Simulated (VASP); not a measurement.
# Se (Im-3m) in VASP: a series of runs, part 2 of 2

VASP 6.6.1. The steps go on from the part before.

### 3 Relaxation of cell and atoms, PBEsol, target pressure 30 GPa, at which the enthalpy is minimised

This run uses another cell than the first one, of 13.21 Å³/atom.

File INCAR:

```
ALGO = Normal
EDIFF = 1E-7
EDIFFG = -0.004
ENCUT = 500
GGA = PS
GGA_COMPAT = F
IBRION = 2
ISIF = 3
ISMEAR = 0
LASPH = T
LCHARG = F
LREAL = F
LWAVE = F
NELM = 120
NELMIN = 4
NSW = 70
PREC = Accurate
PSTRESS = 300.0
SIGMA = 0.1
```

File KPOINTS:

```
k-points
0
Gamma
  20 20 20
```

File POSCAR:

```
Se
1.0
   -1.4890405286      1.4890405286      1.4890405286
    1.4890405286     -1.4890405286      1.4890405286
    1.4890405286      1.4890405286     -1.4890405286
Se
1
Direct
    0.0000000000      0.0000000000      0.0000000000
```

Potentials or basis: VASP PAW PBE potentials, release 64 (Se).

On the command line:

```bash
$ cat potpaw_PBE.64/Se/POTCAR > POTCAR
$ mpirun -np 1 vasp_std > vasp.out
```

OUTCAR:

```text
EDIFF = 1E-7
   EDIFFG = -0.004
   ENCUT = 500
   GGA = PS
   IBRION = 2
   ISIF = 3
   ISMEAR = 0
   LASPH = T
   LREAL = F
   NELM = 120
   NELMIN = 4
   NSW = 70
   PREC = Accurate
   PSTRESS = 300.0

 ion  position               nearest neighbor table
   1  0.000  0.000  0.000-

  LATTYP: Found a body centered cubic cell.
 ALAT       =     2.9780810572

  Lattice vectors:

 A1 = (  -1.4890405286,   1.4890405286,   1.4890405286)
 A2 = (   1.4890405286,  -1.4890405286,   1.4890405286)
 A3 = (   1.4890405286,   1.4890405286,  -1.4890405286)

Analysis of symmetry for initial positions (statically):
=====================================================================
 Subroutine PRICEL returns:
 Original cell was already a primitive cell.

 Routine SETGRP: Setting up the symmetry group for a
 body centered cubic supercell.

 Subroutine GETGRP returns: Found 48 space group operations
 (whereof 48 operations were pure point group operations)
 out of a pool of 48 trial point group operations.

The static configuration has the point symmetry O_h .

Analysis of symmetry for dynamics (positions and initial velocities):
=====================================================================
 Subroutine PRICEL returns:
 Original cell was already a primitive cell.

 Routine SETGRP: Setting up the symmetry group for a
 body centered cubic supercell.

 Subroutine GETGRP returns: Found 48 space group operations
 (whereof 48 operations were pure point group operations)
 out of a pool of 48 trial point group operations.

The dynamic configuration has the point symmetry O_h .

 Subroutine INISYM returns: Found 48 space group operations
 (whereof 48 operations are pure point group operations),
 and found     1 'primitive' translations

----------------------------------------------------------------------------------------

                                     Primitive cell

  volume of cell :      13.2063

[... 73 lines left out ...]
   ions per type =               1
   NGX,Y,Z   is equivalent  to a cutoff of  12.89, 12.89, 12.89 a.u.
   NGXF,Y,Z  is equivalent  to a cutoff of  25.78, 25.78, 25.78 a.u.
 SYSTEM =  unknown system
   PREC   = accura    normal or accurate (medium, high low for compatibility)
   ISTART =      0    job   : 0-new  1-cont  2-samecut
   ICHARG =      2    charge: 1-file 2-atom 10-const
   ISPIN  =      1    spin polarized calculation?
   LNONCOLLINEAR =      F non collinear calculations
   LSORBIT =      F    spin-orbit coupling
   LASPH  =      T    aspherical Exc in radial PAW
   ENCUT  =  500.0 eV  36.75 Ry    6.06 a.u.   4.70  4.70  4.70*2*pi/ulx,y,z
   NELM   =    120;   NELMIN=  4; NELMDL= -5     # of ELM steps
   EDIFF  = 0.1E-06   stopping-criterion for ELM
   LREAL  =      F    real-space projection
   EDIFFG = -.4E-02   stopping-criterion for IOM
   NSW    =     70    number of steps for IOM
   IBRION =      2    ionic relax: 0-MD 1-quasi-New 2-CG
   NFREE  =      1    steps in history (QN), initial steepest desc. (CG)
   ISIF   =      3    stress and relaxation
   ISYM   =      2    0-nonsym 1-usesym 2-fastsym
   POTIM  = 0.5000    time-step for ionic-motion
   TEBEG  =    0.0;   TEEND  =   0.0 temperature during run
   PSTRESS=  300.0 pullay stress
   NELECT =       6.0000    total number of electrons
   NUPDOWN=      -1.0000    fix difference up-down
   EMIN   =  10.00;   EMAX   =-10.00  energy-range for DOS
   EFERMI =   0.00;   METHOD = LEGACY
   ISMEAR =     0;   SIGMA  =   0.10  broadening in eV -4-tet -1-fermi 0-gaus
   EFERMI_NEDOS =   21; number of points for ismear=-14 and -15
   IALGO  =     38    algorithm
   IMIX   =      4    mixing-type and parameters
     AMIX     =   0.40;   BMIX     =  1.00
     AMIX_MAG =   1.60;   BMIX_MAG =  1.00
  volume/ion in A,a.u.               =      13.21        89.12
  Fermi-wavevector in a.u.,A,eV,Ry     =   1.258535  2.378287 21.550419  1.583911
  Thomas-Fermi vector in A             =   2.392140
   LORBIT       =      0    0 simple, 1 ext, 2 COOP (PROOUT), +10 PAW based schemes
   GGA     = PS    functional components
   LHFCALC =     F    Hartree Fock is set to
   AEXX    =    0.0000 exact exchange contribution
   IVDW    =     0    specifies the selected vdW correction
   LEPSILON=     F    determine dielectric tensor
   LRPA    =     F    only Hartree local field effects (RPA)
 conjugate gradient relaxation of ions
 non-spin polarized calculation
 Gauss-broadening in eV      SIGMA  =   0.10
  energy-cutoff  :      500.00
  volume of cell :       13.21
 maximum number of plane-waves:       370
   NGX =  9   NGY =  9   NGZ =  9

--------------------------------------- Ionic step        1  -------------------------------------------

 number of electron       6.0000000 magnetization

 Free energy of the ion-electron system (eV)
  ---------------------------------------------------
  ext. energy  EPLUGINS =         0.00000000
  ---------------------------------------------------
  free energy    TOTEN  =        -2.36807352 eV

  energy without entropy =       -2.36385789  energy(sigma->0) =       -2.36596570

 E-fermi :  11.8795     XC(G=0): -12.7515

 val. band max:       11.8750651754   @ k =   0.5000   0.5000   0.0500
 cond. band min:      11.8951448827   @ k =  -0.2000   0.3000   0.0500
 fundamental gap:      0.0200797073
 Fermi energy:        11.8795370850
[... 636 lines left out ...]
--------------------------------------- Ionic step        5  -------------------------------------------

 number of electron       5.9999999 magnetization

 Free energy of the ion-electron system (eV)
  ---------------------------------------------------
  ext. energy  EPLUGINS =         0.00000000
  ---------------------------------------------------
  free energy    TOTEN  =        -3.10547345 eV

  energy without entropy =       -3.10231502  energy(sigma->0) =       -3.10389424

 E-fermi :   9.1373     XC(G=0): -11.9634

 val. band max:        9.1371278557   @ k =  -0.3500   0.3500   0.1000
 cond. band min:       9.1510318631   @ k =  -0.2500   0.2500   0.2000
 fundamental gap:      0.0139040074
 Fermi energy:         9.1373130211
[... 272 lines left out ...]
  energy  without entropy=       -3.1023150161  energy(sigma->0) =       -3.10389424

  enthalpy is  TOTEN    =        -0.1927421686 eV   P V=        2.9127312856

 reached required accuracy - stopping structural energy minimisation
```

Run time: 82 s. Hardware: 1 thread of Intel Xeon 8481C, shared host; peak memory 0.15 GiB.

What came out:

- Free energy: -3.1055 eV
- Relaxed volume: 15.56 Å³/atom
- Relaxed cell: a = 2.724 Å, b = 2.724 Å, c = 2.724 Å, α = 109.47°, β = 109.47°, γ = 109.47°
- Space group after relaxing (to 0.1 Å): Im-3m (No. 229)
- Energy change on relaxing (the run minimises the enthalpy): -737.4 meV/atom
- Ionic steps: 5
- Pressure after relaxing: 30.0 GPa
- Band gap on the k mesh: zero (bands 3 and 4 overlap by 10.06 eV)

Step by step:
```tsv
step	energy change (eV)	largest force (eV/Å)	pressure (GPa)	volume (Å³)
1	0.0000	0.0000	76.06	13.21
2	-0.9526	0.0000	-8.17	21.87
3	-0.7917	0.0000	26.09	15.87
4	-0.7468	0.0000	29.36	15.61
5	-0.7374	0.0000	30.03	15.56
```

Final structure:
```
CELL_PARAMETERS angstrom
-1.57257 1.57257 1.57257
1.57257 -1.57257 1.57257
1.57257 1.57257 -1.57257
ATOMIC_POSITIONS crystal
Se 0.00000 0.00000 0.00000
```

Levels at points of the mesh, in eV from the Fermi level:
```csv
k point,band 1,band 2,band 3,band 4,band 5,band 6
"(0.00, 0.00, 0.00)",-19.01,4.56,4.56,4.56,13.02,13.02
"(0.50, 0.00, 0.00)",-13.69,-9.19,0.17,2.93,7.14,7.90
"(0.50, 0.50, 0.50)",-9.58,-4.45,-4.45,-4.45,2.55,2.55
```

Caveat: the cell is relaxed towards a set pressure, so the run minimises the enthalpy, not the energy; the volume moved by over 15 % at a fixed basis, so the end points are rough; the PAW data sets were made with another functional, which shifts forces and pressure a little.

### 4 Relaxation of cell and atoms, PBEsol, target pressure 1e-06 GPa, at which the enthalpy is minimised

This run uses another cell than the first one, of 15.53 Å³/atom.

File INCAR:

```
SYSTEM = Se
  PREC = Accurate
  ENCUT = 500
  EDIFF = 1E-7
  ISMEAR = 0
  SIGMA = 0.1
  LREAL = .FALSE.
  LASPH = .TRUE.
  NELM = 120
  ALGO = Normal
  ISIF = 3
  LWAVE = .FALSE.
  LCHARG = .FALSE.
  GGA = PS
  IBRION = 2
  NSW = 70
  EDIFFG = -0.004
  PSTRESS = 9.999999999999999e-06
  GGA_COMPAT = .FALSE.
  NELMIN = 4
```

File KPOINTS:

```
regular mesh
0
G
  20 20 20
  0 0 0
```

File POSCAR:

```
Se
1.0
   -1.5717138877      1.5717138877      1.5717138877
    1.5717138877     -1.5717138877      1.5717138877
    1.5717138877      1.5717138877     -1.5717138877
Se
1
Direct
    0.0000000000      0.0000000000      0.0000000000
```

On the command line:

```bash
$ cat potpaw_PBE.64/Se/POTCAR > POTCAR
$ mpirun -np 1 vasp_std > vasp.out
```

It took 2.6 min on 1 thread of Intel Xeon 8481C, shared host; peak memory 0.15 GiB.

Results (log left out):

```
Free energy                                                : -3.3964 eV
Relaxed volume                                             : 19.29 Å³/atom
Relaxed cell                                               : a = 2.926 Å, b = 2.926 Å, c = 2.926 Å, α = 109.47°, β = 109.47°, γ = 109.47°
Space group after relaxing (to 0.1 Å)                      : Im-3m (No. 229)
Energy change on relaxing (the run minimises the enthalpy) : -295.2 meV/atom
Ionic steps                                                : 19
Pressure after relaxing                                    : 0.0 GPa
Band gap on the k mesh                                     : zero (bands 3 and 4 overlap by 7.31 eV)
```

Step by step:
```csv
step,energy change (eV),largest force (eV/Å),pressure (GPa),volume (Å³)
1,0.0000,0.0000,30.39,15.53
2,-0.1471,0.0000,-10.33,23.14
3,-0.2952,0.0000,-0.26,19.35
4,-0.2952,0.0000,0.11,19.27
5,-0.2952,0.0000,0.11,19.27
6,-0.2952,0.0000,0.11,19.27
7,-0.2952,0.0000,0.11,19.27
8,-0.2952,0.0000,0.11,19.27
9,-0.2952,0.0000,0.11,19.27
10,-0.2952,0.0000,0.11,19.27
11,-0.2952,0.0000,0.11,19.27
12,-0.2952,0.0000,0.11,19.27
13,-0.2952,0.0000,0.11,19.27
14,-0.2952,0.0000,0.11,19.27
15,-0.2952,0.0000,0.11,19.27
16,-0.2952,0.0000,0.10,19.27
17,-0.2952,0.0000,0.09,19.28
18,-0.2952,0.0000,0.07,19.28
19,-0.2952,0.0000,0.03,19.29
```

Final structure:
```xyz
1
Lattice="-1.6895 1.6895 1.6895 1.6895 -1.6895 1.6895 1.6895 1.6895 -1.6895" Properties=species:S:1:pos:R:3 pbc="T T T"
Se    0.0000    0.0000    0.0000
```

Levels at points of the mesh, in eV from the Fermi level:
```tsv
k point	band 1	band 2	band 3	band 4	band 5	band 6	band 7
(0.00, 0.00, 0.00)	-16.60	3.27	3.27	3.27	11.75	12.54	12.54
(0.50, 0.00, 0.00)	-12.83	-7.08	0.09	2.30	6.90	8.26	17.61
(0.50, 0.50, 0.50)	-10.20	-3.41	-3.41	-3.41	3.77	3.77	23.20
```

Caveat: the cell is relaxed towards a set pressure, so the run minimises the enthalpy, not the energy; the volume moved by over 15 % at a fixed basis, so the end points are rough; the PAW data sets were made with another functional, which shifts forces and pressure a little.

### 5 The runs side by side

```tsv
cell	gap on the mesh (eV)	pressure (GPa)
relaxed to 1e-06 GPa from a = 2.926 Å, angles 109.5°, 1 atom	none	0.0
relaxed to 30 GPa from a = 2.579 Å, angles 109.5°, 1 atom	none	30.0
relaxed to 1e-06 GPa from a = 2.722 Å, angles 109.5°, 1 atom	none	0.0
```

Alike in all rows: task relaxation of cell and atoms; level PBEsol; potentials or basis VASP PAW PBE potentials, release 64 (Se); no spin polarisation; k mesh 20 × 20 × 20; cutoff (eV) 500; smearing gaussian 0.1 eV.

Caveats: the cell is relaxed towards a set pressure, so the run minimises the enthalpy, not the energy; the PAW data sets were made with another functional, which shifts forces and pressure a little; the volume moved by over 15 % at a fixed basis, so the end points are rough (at least some runs).

Absolute energies hang on the potentials; compare differences alone.
